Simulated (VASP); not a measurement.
# CO2 (I-42d) in VASP: settings compared

Aim: see how the results for CO2 move with the level of theory and the settings. Levels: r2SCAN, PBEsol. Tasks: single point, relaxation of cell and atoms.

Program: VASP 6.6.1. These are calculated values, not measurements. Logs are shortened: lines on timing, memory, paths and dates and some standing lists are left out, and cuts for length are marked.

### Step 1. The cell of the first run

The structure is tetragonal, space group I-42d (No. 122). The conventional cell has a = 3.910 Å, b = 3.910 Å, c = 5.935 Å, α = 90.00°, β = 90.00°, γ = 90.00°. C (site symmetry -4) has 4 O at 1.39 Å within 1.9 Å. Within 1.9 Å of O (site symmetry 2) lie 2 C at 1.39 Å.

### Step 2. Single point, r2SCAN

File POSCAR:

```
CO2
1.0
   -1.9548127153      1.9548127153      2.9673315043
    1.9548127153     -1.9548127153      2.9673315043
    1.9548127153      1.9548127153     -2.9673315043
C O
2 4
Direct
    0.0000000000      0.0000000000      0.0000000000
    0.7500000000      0.2500000000      0.5000000000
    0.3750000000      0.2923507872      0.4173507872
    0.7076492128      0.1250000000      0.0826492128
    0.8750000000      0.9576492128      0.5826492128
    0.0423507872      0.6250000000      0.9173507872
```

File INCAR.step1:

```
SYSTEM = CO2
  PREC = Accurate
  ENCUT = 520
  ISMEAR = 0
  SIGMA = 0.01
  LREAL = .FALSE.
  LASPH = .TRUE.
  NELM = 60
  NBANDS = 25
  GGA = PE
  ALGO = Normal
  EDIFF = 1E-4
  LWAVE = .TRUE.
  LCHARG = .FALSE.
```

File INCAR.step2:

```
SYSTEM = CO2
  PREC = Accurate
  ENCUT = 520
  EDIFF = 1E-6
  ISMEAR = 0
  SIGMA = 0.01
  LREAL = .FALSE.
  LASPH = .TRUE.
  NELM = 60
  ALGO = Normal
  ISIF = 2
  LWAVE = .FALSE.
  LCHARG = .TRUE.
  METAGGA = R2SCAN
  LMIXTAU = .TRUE.
  LELF = .TRUE.
  LVHAR = .TRUE.
  NBANDS = 25
  ISTART = 1
```

File KPOINTS:

```
Automatic mesh
0
G
  10 10 10
  0 0 0
```

Potentials or basis: VASP PAW PBE potentials, release 64 (C, O).

On the command line:

```
$ cat potpaw_PBE.64/C/POTCAR potpaw_PBE.64/O/POTCAR > POTCAR
$ cp INCAR.step1 INCAR
$ mpirun -np 1 vasp_std > vasp.out
$ cp INCAR.step2 INCAR
$ mpirun -np 1 vasp_std > vasp.out
```

OUTCAR:

```text
SYSTEM = CO2
   PREC = Accurate
   ENCUT = 520
   EDIFF = 1E-6
   ISMEAR = 0
   LREAL = .FALSE.
   LASPH = .TRUE.
   NELM = 60
   ISIF = 2
   METAGGA = R2SCAN
   ISTART = 1

 ion  position               nearest neighbor table
   1  0.000  0.000  0.000-   3 1.39   4 1.39   5 1.39   6 1.39
   2  0.750  0.250  0.500-   3 1.39   4 1.39   5 1.39   6 1.39
   3  0.375  0.292  0.417-   1 1.39   2 1.39
   4  0.708  0.125  0.083-   1 1.39   2 1.39
   5  0.875  0.958  0.583-   1 1.39   2 1.39
   6  0.042  0.625  0.917-   1 1.39   2 1.39

  LATTYP: Found a body centered tetragonal cell.
 ALAT       =     3.9096254306
 C/A-ratio  =     1.5179620437

  Lattice vectors:

 A1 = (  -1.9548127153,   1.9548127153,   2.9673315043)
 A2 = (   1.9548127153,  -1.9548127153,   2.9673315043)
 A3 = (   1.9548127153,   1.9548127153,  -2.9673315043)

Analysis of symmetry for initial positions (statically):
=====================================================================
 Subroutine PRICEL returns:
 Original cell was already a primitive cell.

 Routine SETGRP: Setting up the symmetry group for a
 body centered tetragonal supercell.

 Subroutine GETGRP returns: Found  8 space group operations
 (whereof  4 operations were pure point group operations)
 out of a pool of 16 trial point group operations.

The static configuration has the point symmetry S_4 .
 The point group associated with its full space group is D_2d.

Analysis of symmetry for dynamics (positions and initial velocities):
=====================================================================
 Subroutine PRICEL returns:
 Original cell was already a primitive cell.

 Routine SETGRP: Setting up the symmetry group for a
 body centered tetragonal supercell.

 Subroutine GETGRP returns: Found  8 space group operations
 (whereof  4 operations were pure point group operations)
 out of a pool of 16 trial point group operations.

The dynamic configuration has the point symmetry S_4 .
 The point group associated with its full space group is D_2d.

 Subroutine INISYM returns: Found  8 space group operations
 (whereof  4 operations are pure point group operations),
 and found     1 'primitive' translations

----------------------------------------------------------------------------------------

                                     Primitive cell

  volume of cell :      45.3562

  direct lattice vectors                    reciprocal lattice vectors
[... 97 lines left out ...]
   EDIFFG = 0.1E-04   stopping-criterion for IOM
   NSW    =      0    number of steps for IOM
   IBRION =     -1    ionic relax: 0-MD 1-quasi-New 2-CG
   NFREE  =      0    steps in history (QN), initial steepest desc. (CG)
   ISIF   =      2    stress and relaxation
   ISYM   =      2    0-nonsym 1-usesym 2-fastsym
   POTIM  = 0.5000    time-step for ionic-motion
   TEBEG  =    0.0;   TEEND  =   0.0 temperature during run
   PSTRESS=    0.0 pullay stress
   NELECT =      32.0000    total number of electrons
   NUPDOWN=      -1.0000    fix difference up-down
   EMIN   =  10.00;   EMAX   =-10.00  energy-range for DOS
   EFERMI =   0.00;   METHOD = LEGACY
   ISMEAR =     0;   SIGMA  =   0.01  broadening in eV -4-tet -1-fermi 0-gaus
   EFERMI_NEDOS =   21; number of points for ismear=-14 and -15
   IALGO  =     38    algorithm
   IMIX   =      4    mixing-type and parameters
     AMIX     =   0.40;   BMIX     =  1.00
     AMIX_MAG =   1.60;   BMIX_MAG =  1.00
  volume/ion in A,a.u.               =       7.56        51.01
  Fermi-wavevector in a.u.,A,eV,Ry     =   1.457402  2.754090 28.899055  2.124021
  Thomas-Fermi vector in A             =   2.574208
   LORBIT       =      0    0 simple, 1 ext, 2 COOP (PROOUT), +10 PAW based schemes
   METAGGA = R2SCAN    functional components
   LHFCALC =     F    Hartree Fock is set to
   AEXX    =    0.0000 exact exchange contribution
   IVDW    =     0    specifies the selected vdW correction
   LEPSILON=     F    determine dielectric tensor
   LRPA    =     F    only Hartree local field effects (RPA)
 non-spin polarized calculation
 Gauss-broadening in eV      SIGMA  =   0.01
  energy-cutoff  :      520.00
  volume of cell :       45.36
 maximum number of plane-waves:      1239
   NGX = 15   NGY = 15   NGZ = 15

 number of electron      31.9999977 magnetization

 Free energy of the ion-electron system (eV)
  ---------------------------------------------------
  ext. energy  EPLUGINS =         0.00000000
  ---------------------------------------------------
  free energy    TOTEN  =       -49.36599554 eV

  energy without entropy =      -49.36599554  energy(sigma->0) =      -49.36599554

 E-fermi :   2.1431     XC(G=0): -12.0652

 val. band max:        2.0225768496   @ k =   0.5000   0.0000  -0.0000
 cond. band min:      10.5004851590   @ k =   0.0000   0.0000   0.0000
 fundamental gap:      8.4779083094
 Fermi energy:         2.1430983821

 k-point     1 :       0.0000    0.0000    0.0000
  band No.  band energies     occupation
      1     -23.4041      2.00000
      2     -18.0445      2.00000
      3     -18.0445      2.00000
      4     -17.3311      2.00000
      5     -13.1958      2.00000
      6      -7.9572      2.00000
[... 661 lines left out ...]
     24      17.9176      0.00000
     25      18.4341      0.00000

 [... further k-points ...]

------------------------ aborting loop because EDIFF is reached ----------------------------------------

  FORCE on cell =-STRESS in cart. coord.  units (eV):
  Direction    XX          YY          ZZ          XY          YZ          ZX
  --------------------------------------------------------------------------------------
  -------------------------------------------------------------------------------------
  Total        0.6733940      0.6733940      0.5596381      0.0000000      0.0000000      0.0000000
  in kB       23.7872070     23.7872070     19.7688526      0.0000000      0.0000000      0.0000000
  external PRESSURE =      22.4477555 kB  Pullay stress =       0.0000000 kB

 VOLUME and BASIS-vectors are now :
 -----------------------------------------------------------------------------
  energy-cutoff  :      520.00
  volume of cell :       45.36
      direct lattice vectors                 reciprocal lattice vectors
    -1.954812715  1.954812715  2.967331504     0.000000000  0.255778979  0.168501564
     1.954812715 -1.954812715  2.967331504     0.255778979  0.000000000  0.168501564
     1.954812715  1.954812715 -2.967331504     0.255778979  0.255778979  0.000000000

 POSITION                                       TOTAL-FORCE (eV/Angst)
 -----------------------------------------------------------------------------------
      0.00000      0.00000      0.00000        -0.000000      0.000000     -0.000000
      0.00000      1.95481      1.48367        -0.000000      0.000000     -0.000000
      0.65428      0.97741      0.74183         0.129346      0.000000      0.000000
     -0.97741      1.30053      2.22550        -0.000000     -0.129346     -0.000000
      1.30053      0.97741      3.70916        -0.129346      0.000000     -0.000000
      2.93222      0.65428     -0.74183        -0.000000      0.129346      0.000000
 -----------------------------------------------------------------------------------
    total drift:                                0.000002      0.000002      0.000002

  FREE ENERGIE OF THE ION-ELECTRON SYSTEM (eV)
  ---------------------------------------------------
  free  energy   TOTEN  =       -49.3659955378 eV

  energy  without entropy=      -49.3659955378  energy(sigma->0) =      -49.36599554
```

OUTCAR.step1:

```text
SYSTEM = CO2
   PREC = Accurate
   ENCUT = 520
   ISMEAR = 0
   LREAL = .FALSE.
   LASPH = .TRUE.
   NELM = 60
[... 910 lines left out ...]
     -0.97741      1.30053      2.22550        -0.000000     -0.341772     -0.000000
      1.30053      0.97741      3.70916        -0.341772      0.000000     -0.000000
      2.93222      0.65428     -0.74183        -0.000000      0.341772     -0.000000
 -----------------------------------------------------------------------------------
    total drift:                                0.000002      0.000002      0.000002

  FREE ENERGIE OF THE ION-ELECTRON SYSTEM (eV)
  ---------------------------------------------------
  free  energy   TOTEN  =       -43.3795642834 eV

  energy  without entropy=      -43.3795642834  energy(sigma->0) =      -43.37956428
```

OSZICAR.step1:

```text
N       E                     dE             d eps       ncg     rms          rms(c)
DAV:   1     0.154365177625E+03    0.15437E+03   -0.18767E+04  5100   0.128E+03
DAV:   2    -0.386758321024E+02   -0.19304E+03   -0.18625E+03  6495   0.300E+02
DAV:   3    -0.463455972892E+02   -0.76698E+01   -0.76240E+01  6786   0.580E+01
DAV:   4    -0.464089571197E+02   -0.63360E-01   -0.63308E-01  6028   0.595E+00
DAV:   5    -0.464095537994E+02   -0.59668E-03   -0.59634E-03  6760   0.552E-01    0.131E+01
DAV:   6    -0.434046142467E+02    0.30049E+01   -0.61447E+00  6249   0.204E+01    0.524E+00
DAV:   7    -0.433896306354E+02    0.14984E-01   -0.72108E-01  6486   0.581E+00    0.293E+00
DAV:   8    -0.433833210835E+02    0.63096E-02   -0.68294E-02  5959   0.241E+00    0.561E-01
DAV:   9    -0.433793929745E+02    0.39281E-02   -0.14885E-02  6186   0.107E+00    0.208E-01
DAV:  10    -0.433796108301E+02   -0.21786E-03   -0.23975E-03  6775   0.347E-01    0.712E-02
DAV:  11    -0.433795642834E+02    0.46547E-04   -0.18078E-04  4269   0.113E-01
   1 F= -.43379564E+02 E0= -.43379564E+02  d E =-.809378-102
```

Run time: 3.1 min. Hardware: 1 thread of Intel Xeon 6975P-C (Granite Rapids), shared host; peak memory 0.22 GiB.

Results:

- Free energy: -49.3660 eV
- Pressure: 2.2 GPa
- Largest force: 0.129 eV/Å
- Band gap on the k mesh: 8.48 eV (least direct gap 8.88 eV)

Forces in eV/Å, atoms in the order of the input:
```
C    0.000  0.000  0.000
C    0.000  0.000  0.000
O    0.129  0.000  0.000
O    0.000 -0.129  0.000
O   -0.129  0.000  0.000
O    0.000  0.129  0.000
```

Stress tensor (GPa, compression positive):
```
2.38 0.00 0.00
0.00 2.38 0.00
0.00 0.00 1.98
```

Levels at points of the mesh, in eV from the valence-band top:
| k point | band 12 | band 13 | band 14 | band 15 | band 16 | band 17 | band 18 | band 19 | band 20 | band 21 |
| --- | --- | --- | --- | --- | --- | --- | --- | --- | --- | --- |
| (0.00, 0.00, 0.00) | -1.31 | -1.31 | -0.84 | -0.84 | -0.40 | 8.48 | 10.27 | 10.38 | 10.38 | 13.47 |
| (0.50, 0.00, 0.00) | -2.40 | -1.76 | -1.47 | -0.44 | 0.00 | 9.23 | 10.55 | 10.71 | 11.37 | 13.62 |
| (0.50, 0.50, 0.00) | -2.77 | -0.70 | -0.70 | -0.55 | -0.55 | 9.92 | 9.92 | 10.97 | 10.97 | 12.80 |
| (0.50, 0.50, 0.50) | -3.26 | -2.94 | -2.94 | -0.05 | -0.05 | 9.86 | 9.86 | 11.81 | 11.81 | 12.40 |

Caveat: the PAW data sets were made with another functional, which shifts forces and pressure a little. A k mesh can miss the band edges.

### Step 3. Relaxation of cell and atoms, PBEsol

This run uses another cell than the first one, of 7.84 Å³/atom.

File INCAR:

```
SYSTEM = CO2
PREC = Accurate ; ENCUT = 600
EDIFF = 1E-6 ; ISMEAR = -1
SIGMA = 0.02 ; LREAL = .FALSE.
LASPH = .TRUE. ; NELM = 80
ALGO = Normal ; ISIF = 3
LWAVE = .FALSE. ; LCHARG = .FALSE.
GGA = PS ; IBRION = 2
NSW = 80 ; EDIFFG = -0.005
```

File KPOINTS:

```
Automatic mesh
0
G
  8 8 8
  0 0 0
```

File POSCAR:

```
CO2
1.0
   -1.9820894979      1.9820894979      2.9921390120
    1.9820894979     -1.9820894979      2.9921390120
    1.9820894979      1.9820894979     -2.9921390120
C O
2 4
Direct
    0.0000000000      0.0000000000      0.0000000000
    0.7500000000      0.2500000000      0.5000000000
    0.3750000000      0.2893442444      0.4143442444
    0.7106557556      0.1250000000      0.0856557556
    0.8750000000      0.9606557556      0.5856557556
    0.0393442444      0.6250000000      0.9143442444
```

Potentials or basis: VASP PAW PBE potentials, release 64 (C, O).

On the command line:

```
$ cat potpaw_PBE.64/C/POTCAR potpaw_PBE.64/O/POTCAR > POTCAR
$ mpirun -np 1 vasp_std > vasp.out
```

OUTCAR:

```text
SYSTEM = CO2
   PREC = Accurate
   ENCUT = 600
   EDIFF = 1E-6
   ISMEAR = -1
   LREAL = .FALSE.
   LASPH = .TRUE.
   NELM = 80
   ISIF = 3
   GGA = PS
   IBRION = 2
   NSW = 80
   EDIFFG = -0.005

 ion  position               nearest neighbor table
   1  0.000  0.000  0.000-   4 1.40   5 1.40   6 1.40   3 1.40
   2  0.750  0.250  0.500-   3 1.40   4 1.40   5 1.40   6 1.40
   3  0.375  0.289  0.414-   2 1.40   1 1.40
   4  0.711  0.125  0.086-   1 1.40   2 1.40
   5  0.875  0.961  0.586-   1 1.40   2 1.40
   6  0.039  0.625  0.914-   1 1.40   2 1.40

  LATTYP: Found a body centered tetragonal cell.
 ALAT       =     3.9641789958
 C/A-ratio  =     1.5095882477

  Lattice vectors:

 A1 = (  -1.9820894979,   1.9820894979,   2.9921390120)
 A2 = (   1.9820894979,  -1.9820894979,   2.9921390120)
 A3 = (   1.9820894979,   1.9820894979,  -2.9921390120)

Analysis of symmetry for initial positions (statically):
=====================================================================
 Subroutine PRICEL returns:
 Original cell was already a primitive cell.

 Routine SETGRP: Setting up the symmetry group for a
 body centered tetragonal supercell.

 Subroutine GETGRP returns: Found  8 space group operations
 (whereof  4 operations were pure point group operations)
[... 290 lines left out ...]

  energy  without entropy=      -46.1313427436  energy(sigma->0) =      -46.13134274

[... ionic steps 4 to 7 ...]

--------------------------------------- Ionic step        8  -------------------------------------------

 number of electron      31.9999993 magnetization

------------------------ aborting loop because EDIFF is reached ----------------------------------------
[... 75 lines left out ...]
--------------------------------------- Ionic step       10  -------------------------------------------

 number of electron      31.9999993 magnetization

 Free energy of the ion-electron system (eV)
  ---------------------------------------------------
  ext. energy  EPLUGINS =         0.00000000
  ---------------------------------------------------
  free energy    TOTEN  =       -46.13742871 eV

  energy without entropy =      -46.13742871  energy(sigma->0) =      -46.13742871

 E-fermi :   2.8455     XC(G=0): -11.5095

 val. band max:        2.3882156337   @ k =   0.5000   0.0000   0.0000
 cond. band min:       9.9449409154   @ k =   0.0000   0.0000   0.0000
 fundamental gap:      7.5567252817
 Fermi energy:         2.8455381211

 k-point     1 :       0.0000    0.0000    0.0000
  band No.  band energies     occupation
      1     -21.8050      2.00000
      2     -16.5844      2.00000
      3     -16.5844      2.00000
      4     -15.8732      2.00000
      5     -12.2555      2.00000
      6      -7.4427      2.00000
[... 541 lines left out ...]
     19      11.9469      0.00000
     20      12.5153      0.00000

 [... further k-points ...]

------------------------ aborting loop because EDIFF is reached ----------------------------------------

  FORCE on cell =-STRESS in cart. coord.  units (eV):
  Direction    XX          YY          ZZ          XY          YZ          ZX
  --------------------------------------------------------------------------------------
  -------------------------------------------------------------------------------------
  Total       -0.0020702     -0.0020702      0.0046800      0.0000000      0.0000000      0.0000000
  in kB       -0.0726423     -0.0726423      0.1642195      0.0000000      0.0000000      0.0000000
  external PRESSURE =       0.0063116 kB  Pullay stress =       0.0000000 kB
[... 21 lines left out ...]
  FREE ENERGIE OF THE ION-ELECTRON SYSTEM (eV)
  ---------------------------------------------------
  free  energy   TOTEN  =       -46.1374287104 eV

  energy  without entropy=      -46.1374287104  energy(sigma->0) =      -46.13742871

 reached required accuracy - stopping structural energy minimisation
```

CONTCAR:

```text
CO2
   1.00000000000000
    -1.9601056339340333    1.9601056339340333    2.9710486792329607
     1.9601056339340333   -1.9601056339340333    2.9710486792329607
     1.9601056339340333    1.9601056339340333   -2.9710486792329607
  C               O
     2     4
Direct
     0.0000000000000000    0.0000000000000000    0.0000000000000000
     0.7500000000000000    0.2500000000000000    0.5000000000000000
     0.3750000000000000    0.2929784557012885    0.4179784557012885
     0.7070215442987114    0.1250000000000000    0.0820215442987114
     0.8750000000000000    0.9570215442987114    0.5820215442987114
     0.0429784557012886    0.6250000000000000    0.9179784557012886

  0.00000000E+00  0.00000000E+00  0.00000000E+00
  0.00000000E+00  0.00000000E+00  0.00000000E+00
  0.00000000E+00  0.00000000E+00  0.00000000E+00
  0.00000000E+00  0.00000000E+00  0.00000000E+00
  0.00000000E+00  0.00000000E+00  0.00000000E+00
  0.00000000E+00  0.00000000E+00  0.00000000E+00
```

Run time: 2.3 min. Hardware: 1 thread of Intel Xeon 6975P-C (Granite Rapids), shared host; peak memory 0.23 GiB.

What came out:

```yaml
Free_energy: -46.1374 eV
Relaxed_volume: 7.61 Å³/atom
Relaxed_cell: a = 4.063 Å, b = 4.063 Å, c = 4.063 Å, α = 122.32°, β = 122.32°, γ = 86.03°
Space_group_after_relaxing_to_0.1_Å: I-42d (No. 122)
Energy_gained_by_relaxing: 3.1 meV/atom
Ionic_steps: 10
Pressure_after_relaxing: 0.0 GPa
Band_gap_on_the_k_mesh: 7.56 eV (least direct gap 7.99 eV)
```

Step by step:
```
step  energy change (eV)  largest force (eV/Å)  pressure (GPa)  volume (Å³)
   1              0.0000                0.1061           -4.96        47.02
   2              0.0059                0.5260            5.68        45.39
   3             -0.0123                0.1718           -0.36        46.27
   4             -0.0164                0.0865           -0.21        46.01
   5             -0.0177                0.0050           -0.06        45.76
   6             -0.0177                0.0086           -0.06        45.77
   7             -0.0180                0.0089            0.02        45.73
   8             -0.0184                0.0121            0.21        45.64
   9             -0.0182                0.0427           -0.62        45.73
  10             -0.0184                0.0008            0.00        45.66
```

Final structure:
```xyz
6
Lattice="-1.9601 1.9601 2.9710 1.9601 -1.9601 2.9710 1.9601 1.9601 -2.9710" Properties=species:S:1:pos:R:3 pbc="T T T"
C     0.0000    0.0000    0.0000
C     0.0000    1.9601    1.4855
O     0.6585    0.9801    0.7428
O    -0.9801    1.3016    2.2283
O     1.3016    0.9801    3.7138
O     2.9402    0.6585   -0.7428
```

Levels at points of the mesh, in eV from the valence-band top:
| k point | band 14 | band 15 | band 16 | band 17 | band 18 | band 19 |
| --- | --- | --- | --- | --- | --- | --- |
| (0.00, 0.00, 0.00) | -0.89 | -0.89 | -0.44 | 7.56 | 9.37 | 9.39 |
| (0.50, 0.00, 0.00) | -1.44 | -0.44 | 0.00 | 8.30 | 9.56 | 9.78 |
| (0.50, 0.50, 0.00) | -0.66 | -0.54 | -0.54 | 9.01 | 9.01 | 9.96 |
| (0.50, 0.50, 0.50) | -2.90 | -0.03 | -0.03 | 8.86 | 8.86 | 10.80 |

Caveat: the PAW data sets were made with another functional, which shifts forces and pressure a little. A k mesh can miss the band edges.
